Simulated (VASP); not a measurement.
# TiB (I-4m2) in VASP: a series of runs

TiB is run at these levels: LDA; tasks: electric field gradients.

Everything below comes from runs of VASP 6.6.1. Logs are shortened: lines on timing, memory, paths and dates and some standing lists are left out, and cuts for length are marked.

### 1 The cell of the first run

It takes space group I-4m2 (No. 119, tetragonal). The conventional cell has a = 2.942 Å, b = 2.942 Å, c = 4.202 Å, α = 90.00°, β = 90.00°, γ = 90.00°. Ti (site symmetry -4m2) has 4 B at 1.81 Å within 2.4 Å. B (site symmetry -4m2) has 4 Ti at 1.81 Å within 2.4 Å.

### 2 Electric field gradients, LDA (equal xx and yy strain of -1 %)

Input file INCAR:

```
PREC     = Accurate       # precision mode
ENCUT    = 420            # plane-wave cutoff, eV
EDIFF    = 1E-8           # SCF threshold, eV
ISMEAR   = -1             # smearing method
SIGMA    = 0.05           # smearing width, eV
LREAL    = F              # projectors in reciprocal space
LASPH    = T              # aspherical terms in the spheres
NELM     = 120            # most SCF steps
ALGO     = Normal         # electronic algorithm
ISIF     = 2              # what is computed and relaxed
LWAVE    = F              # write WAVECAR
LCHARG   = F              # write CHGCAR
GGA      = CA             # functional
LEFG     = T            
NBANDS   = 14             # bands
GGA_COMPAT= F
```

Input file KPOINTS:

```
regular mesh
0
Gamma
  13 13 13
```

Input file POSCAR:

```
TiB
1.0
    0.0000000000      2.0799900000      2.1010000000
    2.0799900000      0.0000000000      2.1010000000
    2.0799900000      2.0799900000      0.0000000000
Ti B
1 1
Direct
    0.7500000000      0.7500000000      0.7500000000
    0.0000000000      0.0000000000      0.0000000000
```

Potentials or basis: VASP PAW LDA potentials, release 64 (Ti_sv, B).

On the command line:

```sh
cat potpaw_LDA.64/Ti_sv/POTCAR potpaw_LDA.64/B/POTCAR > POTCAR
mpirun -np 1 vasp_std > vasp.out
```

OUTCAR:

```text
PREC = Accurate
   ENCUT = 420
   EDIFF = 1E-8
   ISMEAR = -1
   LREAL = F
   LASPH = T
   NELM = 120
   ISIF = 2
   GGA = CA

 ion  position               nearest neighbor table
   1  0.750  0.750  0.750-   2 1.81   2 1.81   2 1.81   2 1.81
   2  0.000  0.000  0.000-   1 1.81   1 1.81   1 1.81   1 1.81

  LATTYP: Found a body centered tetragonal cell.
 ALAT       =     2.9415500676
 C/A-ratio  =     1.4284985479

  Lattice vectors:

 A1 = (  -2.0799900000,   0.0000000000,   2.1010000000)
 A2 = (   2.0799900000,   0.0000000000,   2.1010000000)
 A3 = (   0.0000000000,   2.0799900000,  -2.1010000000)

Analysis of symmetry for initial positions (statically):
=====================================================================
 Subroutine PRICEL returns:
 Original cell was already a primitive cell.

 Routine SETGRP: Setting up the symmetry group for a
 body centered tetragonal supercell.

 Subroutine GETGRP returns: Found  8 space group operations
 (whereof  8 operations were pure point group operations)
 out of a pool of 16 trial point group operations.

The static configuration has the point symmetry D_2d.

Analysis of symmetry for dynamics (positions and initial velocities):
=====================================================================
 Subroutine PRICEL returns:
 Original cell was already a primitive cell.

 Routine SETGRP: Setting up the symmetry group for a
 body centered tetragonal supercell.

 Subroutine GETGRP returns: Found  8 space group operations
 (whereof  8 operations were pure point group operations)
 out of a pool of 16 trial point group operations.

The dynamic configuration has the point symmetry D_2d.

 Subroutine INISYM returns: Found  8 space group operations
 (whereof  8 operations are pure point group operations),
 and found     1 'primitive' translations

----------------------------------------------------------------------------------------

                                     Primitive cell

  volume of cell :      18.1794

  direct lattice vectors                    reciprocal lattice vectors
     0.000000000  2.079990000  2.101000000    -0.240385771  0.240385771  0.237981913
     2.079990000  0.000000000  2.101000000     0.240385771 -0.240385771  0.237981913
     2.079990000  2.079990000  0.000000000     0.240385771  0.240385771 -0.237981913

  length of vectors
     2.956443708  2.956443708  2.941550068     0.414977143  0.414977143  0.414977143

[... 127 lines left out ...]
 E-fermi :   9.3917     XC(G=0): -13.1057

 val. band max:        9.3903369095   @ k =   0.3846   0.3077   0.0000
 cond. band min:       9.3983084082   @ k =  -0.1538   0.4615   0.3077
 fundamental gap:      0.0079714987
 Fermi energy:         9.3916966616

 k-point     1 :       0.0000    0.0000    0.0000
  band No.  band energies     occupation
      1     -44.7410      2.00000
      2     -21.2047      2.00000
      3     -21.1938      2.00000
      4     -21.1938      2.00000
      5       0.5547      2.00000
      6       7.4030      2.00000
      7       7.4397      2.00000
      8       7.4397      2.00000
      9      12.6221      0.00000
     10      12.7425      0.00000
     11      22.0004      0.00000
     12      22.2290      0.00000
     13      22.3904      0.00000
     14      22.3904      0.00000
[... 377 lines left out ...]
      1     -44.6065      2.00000
      2     -21.9432      2.00000
      3     -21.4206      2.00000
      4     -21.3624      2.00000
      5       4.1204      2.00000
      6       6.6439      2.00000
      7       8.1006      2.00000
      8       8.7013      2.00000
      9      12.7887      0.00000
     10      13.7159      0.00000
     11      15.5393      0.00000
     12      19.1707      0.00000
     13      20.1577      0.00000
     14      23.2099      0.00000

 [... further k-points ...]
[... 5 lines left out ...]
  --------------------------------------------------------------------------------------
  -------------------------------------------------------------------------------------
  Total       12.7610036     12.7610036     13.0224680      0.0000000     -0.0000000      0.0000000
  in kB     1124.6486624   1124.6486624   1147.6919634      0.0000000     -0.0000000      0.0000000
  external PRESSURE =    1132.3297628 kB  Pullay stress =       0.0000000 kB

 VOLUME and BASIS-vectors are now :
 -----------------------------------------------------------------------------
  energy-cutoff  :      420.00
  volume of cell :       18.18
      direct lattice vectors                 reciprocal lattice vectors
     0.000000000  2.079990000  2.101000000    -0.240385771  0.240385771  0.237981913
     2.079990000  0.000000000  2.101000000     0.240385771 -0.240385771  0.237981913
     2.079990000  2.079990000  0.000000000     0.240385771  0.240385771 -0.237981913

 POSITION                                       TOTAL-FORCE (eV/Angst)
 -----------------------------------------------------------------------------------
      3.11998      3.11998      3.15150         0.000000      0.000000      0.000000
      0.00000      0.00000      0.00000        -0.000000     -0.000000     -0.000000
 -----------------------------------------------------------------------------------
    total drift:                                0.000001      0.000001      0.000002

  FREE ENERGIE OF THE ION-ELECTRON SYSTEM (eV)
  ---------------------------------------------------
  free  energy   TOTEN  =       -11.7481787187 eV

  energy  without entropy=      -11.7409371024  energy(sigma->0) =      -11.74455791

 Electric field gradients (V/A^2)
---------------------------------------------------------------------
 ion       V_xx      V_yy      V_zz      V_xy      V_xz      V_yz
---------------------------------------------------------------------
   1       0.973     0.973    -1.946    -0.000    -0.001    -0.001
   2       0.026     0.026    -0.052    -0.000    -0.000    -0.000
---------------------------------------------------------------------

 Electric field gradients after diagonalization (V/A^2)
 (convention: |V_zz| > |V_xx| > |V_yy|)
----------------------------------------------------------------------
 ion       V_xx      V_yy      V_zz     asymmetry (V_yy - V_xx)/ V_zz
----------------------------------------------------------------------
   1       0.974     0.973    -1.946       0.000
   2       0.026     0.026    -0.052       0.016
----------------------------------------------------------------------

           NMR quadrupolar parameters

 Cq : quadrupolar parameter    Cq=e*Q*V_zz/h
 eta: asymmetry parameters     (V_yy - V_xx)/ V_zz
 Q  : nuclear electric quadrupole moment in mb (millibarn)
----------------------------------------------------------------------
 ion       Cq(MHz)       eta       Q (mb)
----------------------------------------------------------------------
   1      -0.005       0.000       1.000
   2      -0.000       0.016       1.000
----------------------------------------------------------------------
```

OSZICAR:

```text
N       E                     dE             d eps       ncg     rms          rms(c)
DAV:   1     0.111954931840E+03    0.11195E+03   -0.69334E+03  5494   0.115E+03
DAV:   2    -0.568349622887E+01   -0.11764E+03   -0.11169E+03  5674   0.309E+02
DAV:   3    -0.140324387696E+02   -0.83489E+01   -0.80905E+01  7918   0.792E+01
DAV:   4    -0.145380530017E+02   -0.50561E+00   -0.50495E+00  6528   0.146E+01
DAV:   5    -0.145452354662E+02   -0.71825E-02   -0.71810E-02  7126   0.174E+00    0.248E+01
DAV:   6    -0.116441426015E+02    0.29011E+01   -0.61791E+00  7762   0.392E+01    0.596E+00
DAV:   7    -0.116901781053E+02   -0.46036E-01   -0.77697E-01  5548   0.965E+00    0.518E+00
DAV:   8    -0.117420173500E+02   -0.51839E-01   -0.12793E-01  8138   0.293E+00    0.114E+00
DAV:   9    -0.117484506416E+02   -0.64333E-02   -0.12016E-02  5500   0.982E-01    0.229E-01
DAV:  10    -0.117482334511E+02    0.21719E-03   -0.19742E-03  6740   0.456E-01    0.176E-01
DAV:  11    -0.117481536508E+02    0.79800E-04   -0.50631E-04  5614   0.232E-01    0.918E-02
DAV:  12    -0.117481781523E+02   -0.24502E-04   -0.10362E-04  6190   0.103E-01    0.288E-03
DAV:  13    -0.117481785183E+02   -0.36597E-06   -0.77037E-06  6072   0.199E-02    0.506E-03
DAV:  14    -0.117481787688E+02   -0.25046E-06   -0.80161E-07  5656   0.686E-03    0.165E-03
DAV:  15    -0.117481787452E+02    0.23584E-07   -0.42487E-08  6412   0.218E-03    0.101E-03
DAV:  16    -0.117481787343E+02    0.10871E-07   -0.42951E-09  2834   0.821E-04    0.510E-04
DAV:  17    -0.117481787232E+02    0.11145E-07   -0.25967E-09  2762   0.616E-04    0.134E-04
DAV:  18    -0.117481787187E+02    0.44711E-08   -0.29929E-10  2750   0.197E-04
   1 F= -.11748179E+02 E0= -.11744558E+02  d E =-.724162E-02
```

Wall time 47 s (1 thread of Intel Xeon 8481C, shared host); peak memory 0.15 GiB.

Results:

```
Free energy                             : -11.7482 eV
Pressure                                : 113.2 GPa
Band gap on the k mesh                  : zero (an odd number of electrons rules out a gap without spin polarisation)
Largest electric field gradient by atom : Ti -1.9; B -0.1 V/Å²
```

Electric field gradients, principal values (V/Å²):
```tsv
atom	least	middle	greatest (by size)
1 Ti	0.973	0.974	-1.946
2 B	0.026	0.026	-0.052
```

Caveat: the cell differs from its parent crystal (equal xx and yy strain of -1 %); the cell stands under pressure; without QUAD_EFG the Cq values of the log hold for a quadrupole moment of 1 mb, not for the nuclei; an odd number of electrons without spin polarisation forces a metal; a magnetic or distorted state may lie lower.

### 3 Electric field gradients, LDA (equal xx and yy strain of -1 %)

Input file INCAR:

```
  PREC = Accurate
  ENCUT = 420
  EDIFF = 1E-8
  ISMEAR = -1
  SIGMA = 0.05
  LREAL = F
  LASPH = T
  NELM = 120
  ALGO = Normal
  ISIF = 2
  LWAVE = F
  LCHARG = F
  LEFG = T
  NBANDS = 14
  GGA_COMPAT = F
```

KPOINTS is that of step 2.

POSCAR is that of step 2.

Potentials or basis: VASP PAW LDA potentials, release 64 (Ti_sv, B).

On the command line:

```sh
cat potpaw_LDA.64/Ti_sv/POTCAR potpaw_LDA.64/B/POTCAR > POTCAR
mpirun -np 1 vasp_std > vasp.out
```

OUTCAR:

```text
PREC = Accurate
   ENCUT = 420
   EDIFF = 1E-8
   ISMEAR = -1
   LREAL = F
   LASPH = T
   NELM = 120
   ISIF = 2

 ion  position               nearest neighbor table
   1  0.750  0.750  0.750-   2 1.81   2 1.81   2 1.81   2 1.81
   2  0.000  0.000  0.000-   1 1.81   1 1.81   1 1.81   1 1.81

  LATTYP: Found a body centered tetragonal cell.
 ALAT       =     2.9415500676
 C/A-ratio  =     1.4284985479

  Lattice vectors:

 A1 = (  -2.0799900000,   0.0000000000,   2.1010000000)
 A2 = (   2.0799900000,   0.0000000000,   2.1010000000)
[... 620 lines left out ...]
  free  energy   TOTEN  =       -11.7481787187 eV

  energy  without entropy=      -11.7409371024  energy(sigma->0) =      -11.74455791

 Electric field gradients (V/A^2)
---------------------------------------------------------------------
 ion       V_xx      V_yy      V_zz      V_xy      V_xz      V_yz
---------------------------------------------------------------------
   1       0.973     0.973    -1.946    -0.000    -0.001    -0.001
   2       0.026     0.026    -0.052    -0.000    -0.000    -0.000
---------------------------------------------------------------------

 Electric field gradients after diagonalization (V/A^2)
 (convention: |V_zz| > |V_xx| > |V_yy|)
----------------------------------------------------------------------
 ion       V_xx      V_yy      V_zz     asymmetry (V_yy - V_xx)/ V_zz
----------------------------------------------------------------------
   1       0.974     0.973    -1.946       0.000
   2       0.026     0.026    -0.052       0.016
----------------------------------------------------------------------

           NMR quadrupolar parameters

 Cq : quadrupolar parameter    Cq=e*Q*V_zz/h
 eta: asymmetry parameters     (V_yy - V_xx)/ V_zz
 Q  : nuclear electric quadrupole moment in mb (millibarn)
----------------------------------------------------------------------
 ion       Cq(MHz)       eta       Q (mb)
----------------------------------------------------------------------
   1      -0.005       0.000       1.000
   2      -0.000       0.016       1.000
----------------------------------------------------------------------
```

OSZICAR:

```text
N       E                     dE             d eps       ncg     rms          rms(c)
DAV:   1     0.111954931840E+03    0.11195E+03   -0.69334E+03  5494   0.115E+03
DAV:   2    -0.568349622887E+01   -0.11764E+03   -0.11169E+03  5674   0.309E+02
DAV:   3    -0.140324387696E+02   -0.83489E+01   -0.80905E+01  7918   0.792E+01
DAV:   4    -0.145380530017E+02   -0.50561E+00   -0.50495E+00  6528   0.146E+01
DAV:   5    -0.145452354662E+02   -0.71825E-02   -0.71810E-02  7126   0.174E+00    0.248E+01
DAV:   6    -0.116441426015E+02    0.29011E+01   -0.61791E+00  7762   0.392E+01    0.596E+00
DAV:   7    -0.116901781053E+02   -0.46036E-01   -0.77697E-01  5548   0.965E+00    0.518E+00
DAV:   8    -0.117420173500E+02   -0.51839E-01   -0.12793E-01  8138   0.293E+00    0.114E+00
DAV:   9    -0.117484506416E+02   -0.64333E-02   -0.12016E-02  5500   0.982E-01    0.229E-01
DAV:  10    -0.117482334511E+02    0.21719E-03   -0.19742E-03  6740   0.456E-01    0.176E-01
DAV:  11    -0.117481536508E+02    0.79800E-04   -0.50631E-04  5614   0.232E-01    0.918E-02
DAV:  12    -0.117481781523E+02   -0.24502E-04   -0.10362E-04  6190   0.103E-01    0.288E-03
DAV:  13    -0.117481785183E+02   -0.36597E-06   -0.77037E-06  6072   0.199E-02    0.506E-03
DAV:  14    -0.117481787688E+02   -0.25046E-06   -0.80161E-07  5656   0.686E-03    0.165E-03
DAV:  15    -0.117481787452E+02    0.23584E-07   -0.42487E-08  6412   0.218E-03    0.101E-03
DAV:  16    -0.117481787343E+02    0.10871E-07   -0.42951E-09  2834   0.821E-04    0.510E-04
DAV:  17    -0.117481787232E+02    0.11145E-07   -0.25967E-09  2762   0.616E-04    0.134E-04
DAV:  18    -0.117481787187E+02    0.44711E-08   -0.29929E-10  2750   0.197E-04
   1 F= -.11748179E+02 E0= -.11744558E+02  d E =-.724162E-02
```

stdout:

```text
POSCAR found type information on POSCAR TiB
 POSCAR found :  2 types and       2 ions
 scaLAPACK will be used
 LDA part: xc-table for (Slater(with rela. corr.)+CA(PZ))
 , standard interpolation
 POSCAR, INCAR and KPOINTS ok, starting setup
 FFT: planning ... GRIDC
 FFT: planning ... GRID_SOFT
 FFT: planning ... GRID
 WAVECAR not read
 entering main loop
ion   1

ion   2
```

It took 42 s on 1 thread of Intel Xeon 8481C, shared host; peak memory 0.15 GiB.

What came out:

| Item | Value |
| --- | --- |
| Free energy | -11.7482 eV |
| Pressure | 113.2 GPa |
| Band gap on the k mesh | zero (an odd number of electrons rules out a gap without spin polarisation) |
| Largest electric field gradient by atom | Ti -1.9; B -0.1 V/Å² |

Electric field gradients, principal values (V/Å²):
```
atom  least  middle  greatest (by size)
1 Ti  0.973   0.974              -1.946
 2 B  0.026   0.026              -0.052
```

Caveat: the cell differs from its parent crystal (equal xx and yy strain of -1 %); the cell stands under pressure; without QUAD_EFG the Cq values of the log hold for a quadrupole moment of 1 mb, not for the nuclei; an odd number of electrons without spin polarisation forces a metal; a magnetic or distorted state may lie lower.
